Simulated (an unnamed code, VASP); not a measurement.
**Ta: VASP beside the unnamed code**

```
Ta
1.0
    -1.71384    1.66380    1.60595
     1.69320   -1.68230    1.60382
     1.68622    1.65469   -1.62445
Ta
1
Direct
  0.00000 0.00000 0.00000
```

Alike in both runs: functional r2SCAN; k mesh 11 × 11 × 11; occupations fermi-dirac, width 0.05 eV; non-collinear spin, spin-orbit coupling.

|  | VASP | unnamed code |
| --- | --- | --- |
| version | VASP 6.6.1 | unnamed code |
| potentials or method | VASP PAW PBE potentials, release 64 (Ta_pv) | unnamed-code PAW |
| plane-wave cutoff (eV) | 520 | 500 |
| valence electrons in the cell | 11 | 13 |
| task | single point | band structure |

|  | VASP | unnamed code | unnamed code less VASP |
| --- | --- | --- | --- |
| pressure (GPa) | 0.8 | 0.4 | -0.37 |
| traceless stress, the component that is largest in VASP (GPa) | 2.79 | 2.83 | +0.042 |

VASP's potentials were made for PBE, not for r2SCAN. The functional is the same, so the differences come from potentials, cutoffs and numerics. VASP's potentials hold 11 valence electrons a cell and the unnamed code's 13, so a difference there can come from the potentials and not from the codes.

Cost of the runs:

|  | VASP | unnamed code |
| --- | --- | --- |
| wall time | not given | 65 s |
| run on | 4 cores (one MPI rank each) | 2 threads |
| processor | virtual AMD Turin | Arm Neoverse V2 |
| launch command | `mpirun -np 4 vasp_ncl > vasp.out` | `dft run input.yaml --threads 2 --pin off --max-ram 5632MiB --backend cpu --events-out ev --progress --plain --runs-dir out` |

Each time is that of a single run on a shared host, so it is rough. A time includes anything else that the run computed. The unnamed code was a development build.
